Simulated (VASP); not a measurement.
## AlCu3: relaxation of cell and atoms with PBE

The system is AlCu3.

```
Al Cu
1.0
     2.58495   -3.66825    0.00000
     2.58495    3.66825    0.00000
     0.00000    0.00000    2.66282
Al Cu
1 3
Direct
  0.00000 0.00000 0.00000
  0.00000 0.50000 0.50000
  0.50000 0.50000 0.00000
  0.50000 0.00000 0.50000
```

- Program: VASP 6.6.1
- Task: relaxation of cell and atoms
- Functional: PBE
- Potentials or basis: VASP PAW PBE potentials, release 64 (Al, Cu)
- Cutoff: 600 eV
- k mesh: 12 × 12 × 18
- Occupations: gaussian, width 0.1 eV
- Spin: no spin polarisation
- Dipole correction: no
- Further INCAR settings: ALGO = Fast; EDIFF = 1e-06; IBRION = 2; EDIFFG = -0.01; NSW = 100; ISIF = 3

* Relaxed volume: 12.67 Å³/atom
* Relaxed cell: a = 4.346 Å, b = 4.346 Å, c = 2.768 Å, α = 90.00°, β = 90.00°, γ = 104.19°
* Space group after relaxing (to 0.1 Å): Cmmm (No. 65)
* Energy gained by relaxing: 5.7 meV/atom
* Ionic steps: 8
* Pressure after relaxing: -0.1 GPa
* Band gap on the k mesh: zero (bands 18 and 19 overlap by 4.27 eV)

Stress tensor (GPa, compression positive):
```
-0.08  0.00  0.00
 0.00 -0.11  0.00
 0.00  0.00 -0.01
```

The path:
```
step  energy change (eV)  largest force (eV/Å)  pressure (GPa)  volume (Å³)
   1              0.0000                0.0000            0.82        50.50
   2             -0.0050                0.0000           -0.39        50.97
   3             -0.0058                0.0000           -1.50        51.32
   4             -0.0090                0.0000           -1.37        51.25
   5             -0.0156                0.0000           -2.50        51.03
   6             -0.0224                0.0000            0.31        50.53
   7             -0.0224                0.0000            0.40        50.51
   8             -0.0227                0.0000           -0.06        50.70
```

Final structure:
```
Al Cu
1.0
     2.67011   -3.42940    0.00000
     2.67011    3.42940    0.00000
     0.00000    0.00000    2.76830
Al Cu
1 3
Direct
  0.00000 0.00000 0.00000
  0.00000 0.50000 0.50000
  0.50000 0.50000 0.00000
  0.50000 0.00000 0.50000
```

Levels at points of the mesh, in eV from the Fermi level:
| k point | band 15 | band 16 | band 17 | band 18 | band 19 | band 20 | band 21 | band 22 |
| --- | --- | --- | --- | --- | --- | --- | --- | --- |
| (0.00, 0.00, 0.00) | -2.16 | -2.16 | -1.97 | -1.85 | 1.53 | 1.79 | 1.83 | 6.25 |
| (0.50, 0.00, 0.00) | -2.51 | -2.46 | -1.90 | -0.39 | 0.01 | 3.47 | 4.56 | 8.47 |
| (0.50, 0.50, 0.00) | -2.58 | -2.58 | -2.56 | -2.41 | -1.38 | 7.32 | 8.37 | 8.49 |
| (0.00, 0.00, 0.50) | -2.23 | -1.73 | -1.67 | 2.84 | 3.61 | 3.80 | 4.00 | 4.11 |
| (0.50, 0.00, 0.50) | -1.97 | -1.82 | -1.07 | -0.94 | -0.39 | 3.51 | 4.53 | 4.60 |
| (0.50, 0.50, 0.50) | -2.09 | -2.01 | -1.85 | -0.91 | -0.13 | 1.18 | 1.27 | 3.28 |

Wall time 60 min on 1 thread of Oxide Virtual Turin-like Processor, on a shared host, peak memory 0.56 GiB.
